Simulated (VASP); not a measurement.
# K (P-1) in VASP: further runs

The runs below take K through single point, with r2SCAN.

Everything below comes from runs of VASP 6.6.1. Logs are shortened: lines on timing, memory, paths and dates and some standing lists are left out, and cuts for length are marked.

## Step 1: The cell of the first run

The typed cell holds 2 atoms: a = 4.414 Å, b = 4.419 Å, c = 8.576 Å, α = 104.77°, β = 104.49°, γ = 90.02°.

## Step 2: Single point, r2SCAN

Input file POSCAR:

```
K
1.0
    4.4144247520      0.0000000000      0.0000000000
   -0.0015065291      4.4190526552      0.0000000000
   -2.1457294154     -2.1873041691      8.0101231435
K
2
Direct
    0.3688105000      0.6209596000      0.7506401400
    0.6311895000      0.3790404000      0.2493598600
```

Input file INCAR.step1:

```
SYSTEM = K
PREC = Accurate
ENCUT = 520
ISMEAR = 0
SIGMA = 0.1
LREAL = .FALSE.
LASPH = .TRUE.
NELM = 80
NBANDS = 16
GGA = PE
ALGO = Normal
EDIFF = 1E-4
LWAVE = .TRUE.
LCHARG = .FALSE.
```

Input file INCAR.step2:

```
SYSTEM = K
PREC = Accurate
ENCUT = 520
EDIFF = 1E-6
ISMEAR = 0
SIGMA = 0.1
LREAL = .FALSE.
LASPH = .TRUE.
NELM = 80
ALGO = Normal
ISIF = 2
LWAVE = .FALSE.
LCHARG = .FALSE.
METAGGA = R2SCAN
LMIXTAU = .TRUE.
NBANDS = 16
ISTART = 1
```

Input file KPOINTS:

```
Automatic mesh
0
G
  4 4 4
  0 0 0
```

Potentials or basis: VASP PAW PBE potentials, release 64 (K_sv).

Run with:

```console
> cat potpaw_PBE.64/K_sv/POTCAR > POTCAR
> cp INCAR.step1 INCAR
> mpirun -np 1 vasp_std > vasp.out
> cp INCAR.step2 INCAR
> mpirun -np 1 vasp_std > vasp.out
```

OUTCAR:

```text
SYSTEM = K
   PREC = Accurate
   ENCUT = 520
   EDIFF = 1E-6
   ISMEAR = 0
   LREAL = .FALSE.
   LASPH = .TRUE.
   NELM = 80
   ISIF = 2
   METAGGA = R2SCAN
   ISTART = 1

 ion  position               nearest neighbor table
   1  0.369  0.621  0.751-
   2  0.631  0.379  0.249-

  LATTYP: Found a triclinic cell.
 ALAT       =    10.5923635311
 B/A-ratio  =     0.4167554049
 C/A-ratio  =     0.4171923385
 COS(alpha) =     0.0003409167
 COS(beta)  =     0.2109052743
 COS(gamma) =     0.6194708742

  Lattice vectors:

 A1 = (   6.5616606965,  -2.2317484861,  -8.0101231435)
 A2 = (   4.4144247520,   0.0000000000,   0.0000000000)
 A3 = (   0.0015065291,  -4.4190526552,   0.0000000000)

Analysis of symmetry for initial positions (statically):
=====================================================================
 Subroutine PRICEL returns:
 Original cell was already a primitive cell.

 Routine SETGRP: Setting up the symmetry group for a
 triclinic supercell.

 Subroutine GETGRP returns: Found  2 space group operations
 (whereof  2 operations were pure point group operations)
 out of a pool of  2 trial point group operations.

The static configuration has the point symmetry S_2 .

Analysis of symmetry for dynamics (positions and initial velocities):
=====================================================================
 Subroutine PRICEL returns:
 Original cell was already a primitive cell.

 Routine SETGRP: Setting up the symmetry group for a
 triclinic supercell.

 Subroutine GETGRP returns: Found  2 space group operations
 (whereof  2 operations were pure point group operations)
 out of a pool of  2 trial point group operations.

The dynamic configuration has the point symmetry S_2 .

 Subroutine INISYM returns: Found  2 space group operations
 (whereof  2 operations are pure point group operations),
 and found     1 'primitive' translations

----------------------------------------------------------------------------------------

                                     Primitive cell

  volume of cell :     156.2581

  direct lattice vectors                    reciprocal lattice vectors
     4.414424752  0.000000000  0.000000000     0.226530082  0.000077228  0.060703334
    -0.001506529  4.419052655  0.000000000     0.000000000  0.226292846  0.061793218
    -2.145729415 -2.187304169  8.010123143     0.000000000  0.000000000  0.124842026

  length of vectors
     4.414424752  4.419052912  8.576160389     0.234522448  0.234578033  0.124842026

  position of ions in fractional coordinates (direct lattice)
     0.368810500  0.620959600  0.750640140
     0.631189500  0.379040400  0.249359860

  ion indices of the primitive-cell ions
   primitive index   ion index
                 1           1
                 2           2

----------------------------------------------------------------------------------------

 KPOINTS: Automatic mesh

Automatic generation of k-mesh.
 Grid dimensions read from file:
 generate k-points for:    4    4    4

 Generating k-lattice:

  Cartesian coordinates                     Fractional coordinates (reciprocal lattice)
     0.056632520  0.000019307  0.015175834     0.250000000  0.000000000  0.000000000
     0.000000000  0.056573211  0.015448304     0.000000000  0.250000000  0.000000000
     0.000000000  0.000000000  0.031210506     0.000000000  0.000000000  0.250000000

  Length of vectors
     0.058630612  0.058644508  0.031210506

  Shift w.r.t. Gamma in fractional coordinates (k-lattice)
     0.000000000  0.000000000  0.000000000

 Subroutine IBZKPT returns following result:
 ===========================================

 Found     36 irreducible k-points:

 Following reciprocal coordinates:
            Coordinates               Weight
  0.000000  0.000000  0.000000      1.000000
  0.250000  0.000000  0.000000      2.000000
  0.500000  0.000000  0.000000      1.000000
  0.000000  0.250000  0.000000      2.000000
  0.250000  0.250000  0.000000      2.000000
  0.500000  0.250000  0.000000      2.000000
[... 16 lines left out ...]
  0.000000 -0.250000  0.250000      2.000000
  0.250000 -0.250000  0.250000      2.000000
 [... further k-points ...]
   k-points           NKPTS =     36   k-points in BZ     NKDIM =     36   number of bands    NBANDS=     16
   number of dos      NEDOS =    301   number of ions     NIONS =      2
   total plane-waves  NPLWV =  82944
   dimension x,y,z NGX =    36 NGY =   36 NGZ =   64
   dimension x,y,z NGXF=    72 NGYF=   72 NGZF=  128
   ions per type =               2
   NGX,Y,Z   is equivalent  to a cutoff of  13.56, 13.54, 12.41 a.u.
   NGXF,Y,Z  is equivalent  to a cutoff of  27.11, 27.09, 24.81 a.u.
 SYSTEM =  K
   PREC   = accura    normal or accurate (medium, high low for compatibility)
   ISTART =      1    job   : 0-new  1-cont  2-samecut
   ICHARG =      0    charge: 1-file 2-atom 10-const
   ISPIN  =      1    spin polarized calculation?
   LNONCOLLINEAR =      F non collinear calculations
   LSORBIT =      F    spin-orbit coupling
   LASPH  =      T    aspherical Exc in radial PAW
   ENCUT  =  520.0 eV  38.22 Ry    6.18 a.u.   8.21  8.22 15.95*2*pi/ulx,y,z
   NELM   =     80;   NELMIN=  2; NELMDL=  0     # of ELM steps
   EDIFF  = 0.1E-05   stopping-criterion for ELM
   LREAL  =      F    real-space projection
   EDIFFG = 0.1E-04   stopping-criterion for IOM
   NSW    =      0    number of steps for IOM
   IBRION =     -1    ionic relax: 0-MD 1-quasi-New 2-CG
   NFREE  =      0    steps in history (QN), initial steepest desc. (CG)
   ISIF   =      2    stress and relaxation
   ISYM   =      2    0-nonsym 1-usesym 2-fastsym
   POTIM  = 0.5000    time-step for ionic-motion
   TEBEG  =    0.0;   TEEND  =   0.0 temperature during run
   PSTRESS=    0.0 pullay stress
   NELECT =      18.0000    total number of electrons
   NUPDOWN=      -1.0000    fix difference up-down
   EMIN   =  10.00;   EMAX   =-10.00  energy-range for DOS
   EFERMI =   0.00;   METHOD = LEGACY
   ISMEAR =     0;   SIGMA  =   0.10  broadening in eV -4-tet -1-fermi 0-gaus
   EFERMI_NEDOS =   21; number of points for ismear=-14 and -15
   IALGO  =     38    algorithm
   IMIX   =      4    mixing-type and parameters
     AMIX     =   0.40;   BMIX     =  1.00
     AMIX_MAG =   1.60;   BMIX_MAG =  1.00
  volume/ion in A,a.u.               =      78.13       527.24
  Fermi-wavevector in a.u.,A,eV,Ry     =   0.796559  1.505279  8.632990  0.634507
  Thomas-Fermi vector in A             =   1.903106
   LORBIT       =      0    0 simple, 1 ext, 2 COOP (PROOUT), +10 PAW based schemes
   METAGGA = R2SCAN    functional components
   LHFCALC =     F    Hartree Fock is set to
   AEXX    =    0.0000 exact exchange contribution
   IVDW    =     0    specifies the selected vdW correction
   LEPSILON=     F    determine dielectric tensor
   LRPA    =     F    only Hartree local field effects (RPA)
 non-spin polarized calculation
 Gauss-broadening in eV      SIGMA  =   0.10
  energy-cutoff  :      520.00
  volume of cell :      156.26
 maximum number of plane-waves:      4220
 NGX is ok and might be reduce to    36
   NGX = 17   NGY = 17   NGZ = 31

 number of electron      18.0000000 magnetization

 Free energy of the ion-electron system (eV)
  ---------------------------------------------------
  ext. energy  EPLUGINS =         0.00000000
  ---------------------------------------------------
  free energy    TOTEN  =       -11.86323426 eV

  energy without entropy =      -11.85391463  energy(sigma->0) =      -11.85857444

 E-fermi :   0.0195     XC(G=0):  -5.7518

 val. band max:       -0.0625315785   @ k =   0.5000   0.0000   0.5000
 cond. band min:       0.0953805644   @ k =  -0.2500  -0.0000   0.2500
 fundamental gap:      0.1579121428
 Fermi energy:         0.0195223297

 k-point     1 :       0.0000    0.0000    0.0000
  band No.  band energies     occupation
      1     -33.9852      2.00000
      2     -33.9814      2.00000
      3     -16.7234      2.00000
      4     -16.6576      2.00000
      5     -16.6571      2.00000
      6     -16.6540      2.00000
[... 8 lines left out ...]
     15       5.1283      0.00000
     16       5.1481      0.00000

 k-point     2 :       0.2500    0.0000    0.0000
  band No.  band energies     occupation
      1     -33.9833      2.00000
      2     -33.9803      2.00000
      3     -16.7138      2.00000
      4     -16.6912      2.00000
      5     -16.6847      2.00000
      6     -16.6559      2.00000
[... 8 lines left out ...]
     15       4.3568      0.00000
     16       5.0559      0.00000

 k-point     3 :       0.5000    0.0000    0.0000
  band No.  band energies     occupation
      1     -33.9812      2.00000
      2     -33.9794      2.00000
      3     -16.7252      2.00000
      4     -16.7212      2.00000
      5     -16.6936      2.00000
      6     -16.6623      2.00000
[... 8 lines left out ...]
     15       4.2417      0.00000
     16       4.8454      0.00000

 k-point     4 :       0.0000    0.2500    0.0000
  band No.  band energies     occupation
      1     -33.9833      2.00000
      2     -33.9803      2.00000
      3     -16.7148      2.00000
      4     -16.6914      2.00000
      5     -16.6838      2.00000
      6     -16.6554      2.00000
[... 8 lines left out ...]
     15       4.3426      0.00000
     16       5.0790      0.00000
[... 324 lines left out ...]
 k-point    22 :      -0.2500    0.5000    0.2500
  band No.  band energies     occupation
      1     -33.9796      2.00000
      2     -33.9782      2.00000
      3     -16.7211      2.00000
      4     -16.7175      2.00000
      5     -16.6901      2.00000
      6     -16.6854      2.00000
[... 8 lines left out ...]
     15       3.7212      0.00000
     16       4.0011      0.00000

 k-point    23 :       0.0000   -0.2500    0.2500
  band No.  band energies     occupation
      1     -33.9833      2.00000
      2     -33.9804      2.00000
      3     -16.7138      2.00000
      4     -16.6914      2.00000
      5     -16.6843      2.00000
      6     -16.6557      2.00000
[... 8 lines left out ...]
     15       4.3589      0.00000
     16       5.0689      0.00000

 k-point    24 :       0.2500   -0.2500    0.2500
  band No.  band energies     occupation
      1     -33.9813      2.00000
      2     -33.9795      2.00000
      3     -16.7024      2.00000
      4     -16.6925      2.00000
      5     -16.6873      2.00000
      6     -16.6821      2.00000
[... 8 lines left out ...]
     15       3.5620      0.00000
     16       4.4142      0.00000

 [... further k-points ...]

------------------------ aborting loop because EDIFF is reached ----------------------------------------

  FORCE on cell =-STRESS in cart. coord.  units (eV):
  Direction    XX          YY          ZZ          XY          YZ          ZX
  --------------------------------------------------------------------------------------
  -------------------------------------------------------------------------------------
  Total        0.0559007      0.0561198     -0.0327409      0.0002746     -0.0135687      0.0310572
  in kB        0.5731729      0.5754195     -0.3357057      0.0028158     -0.1391253      0.3184422
  external PRESSURE =       0.2709622 kB  Pullay stress =       0.0000000 kB

 VOLUME and BASIS-vectors are now :
 -----------------------------------------------------------------------------
  energy-cutoff  :      520.00
  volume of cell :      156.26
      direct lattice vectors                 reciprocal lattice vectors
     4.414424752  0.000000000  0.000000000     0.226530082  0.000077228  0.060703334
    -0.001506529  4.419052655  0.000000000     0.000000000  0.226292846  0.061793218
    -2.145729415 -2.187304169  8.010123143     0.000000000  0.000000000  0.124842026

 POSITION                                       TOTAL-FORCE (eV/Angst)
 -----------------------------------------------------------------------------------
      0.01648      1.10217      6.01272        -0.002712      0.001482     -0.004502
      2.25071      1.12957      1.99740         0.002712     -0.001482      0.004502
 -----------------------------------------------------------------------------------
    total drift:                               -0.000000     -0.000000      0.000000

  FREE ENERGIE OF THE ION-ELECTRON SYSTEM (eV)
  ---------------------------------------------------
  free  energy   TOTEN  =       -11.8632342581 eV

  energy  without entropy=      -11.8539146295  energy(sigma->0) =      -11.85857444
```

Wall time 5.8 min (1 thread of Intel Xeon Platinum 8488C (Sapphire Rapids), shared host); peak memory 0.33 GiB.

Results:

| Item | Value |
| --- | --- |
| Free energy | -11.8632 eV |
| Pressure | 0.0 GPa |
| Largest force | 0.005 eV/Å |
| Band gap on the k mesh | zero (band 9 reaches 1.20 eV, above the bottom of band 10 at -1.69 eV) |

Forces in eV/Å, atoms in the order of the input:
```
K   -0.003  0.001 -0.005
K    0.003 -0.001  0.005
```

Caveat: the k points lie up to 0.37 Å⁻¹ apart; the PAW data sets were made with another functional, which shifts forces and pressure a little.

## Step 3: Single point, r2SCAN

POSCAR is that of step 2.

INCAR.step1: that of step 2 with these lines changed.

```diff
@@ -7,3 +7,3 @@
 LASPH = .TRUE.
-NELM = 80
+NELM = 60
 NBANDS = 16
@@ -14 +14,2 @@
 LCHARG = .FALSE.
+LUSENCCL = .FALSE.
```

INCAR.step2: that of step 2 with these lines changed.

```diff
@@ -8,3 +8,3 @@
 LASPH = .TRUE.
-NELM = 80
+NELM = 60
 ALGO = Normal
@@ -17 +17,2 @@
 ISTART = 1
+LUSENCCL = .FALSE.
```

Input file KPOINTS:

```
Automatic mesh
0
G
  10 10 6
  0 0 0
```

Potentials or basis: VASP PAW PBE potentials, release 64 (K_sv).

Run with:

```console
> cat potpaw_PBE.64/K_sv/POTCAR > POTCAR
> cp INCAR.step1 INCAR
> mpirun -np 1 vasp_std > vasp.out
> cp INCAR.step2 INCAR
> mpirun -np 1 vasp_std > vasp.out
```

Wall time 5.1 min (1 × NVIDIA H100 80GB with 1 thread of AMD EPYC 7R13 (Zen 3), shared host); peak memory 1.7 GiB.

It converged, with:

```yaml
Free_energy: -11.8931 eV
Pressure: 0.0 GPa
Largest_force: 0.005 eV/Å
Band_gap_on_the_k_mesh: zero (band 9 reaches 1.20 eV, above the bottom of band 10 at -1.69 eV)
```

Forces in eV/Å, atoms in the order of the input:
```
K   -0.003  0.002 -0.004
K    0.003 -0.002  0.004
```

Stress tensor (GPa, compression positive):
```
-0.03 -0.01  0.04
-0.01 -0.03  0.00
 0.04  0.00  0.09
```

Levels at points of the mesh, in eV from the Fermi level:
| k point | band 7 | band 8 | band 9 | band 10 | band 11 | band 12 |
| --- | --- | --- | --- | --- | --- | --- |
| (0.00, 0.00, 0.00) | -16.50 | -16.50 | -2.24 | 0.32 | 0.38 | 3.47 |
| (0.50, 0.00, 0.00) | -16.50 | -16.49 | 0.07 | 0.07 | 1.09 | 1.29 |
| (0.00, 0.50, 0.00) | -16.50 | -16.49 | 0.07 | 0.08 | 1.06 | 1.28 |
| (0.50, 0.50, 0.00) | -16.52 | -16.51 | 1.36 | 1.36 | 2.20 | 2.21 |
| (0.00, 0.00, 0.50) | -16.50 | -16.50 | -1.54 | -1.53 | 2.61 | 2.62 |
| (0.50, 0.00, 0.50) | -16.50 | -16.49 | 0.09 | 0.09 | 1.04 | 1.25 |
| (0.00, 0.50, 0.50) | -16.50 | -16.49 | 0.08 | 0.08 | 1.06 | 1.26 |
| (0.50, 0.50, 0.50) | -16.52 | -16.51 | 1.35 | 1.37 | 2.19 | 2.21 |

Caveat: the PAW data sets were made with another functional, which shifts forces and pressure a little.
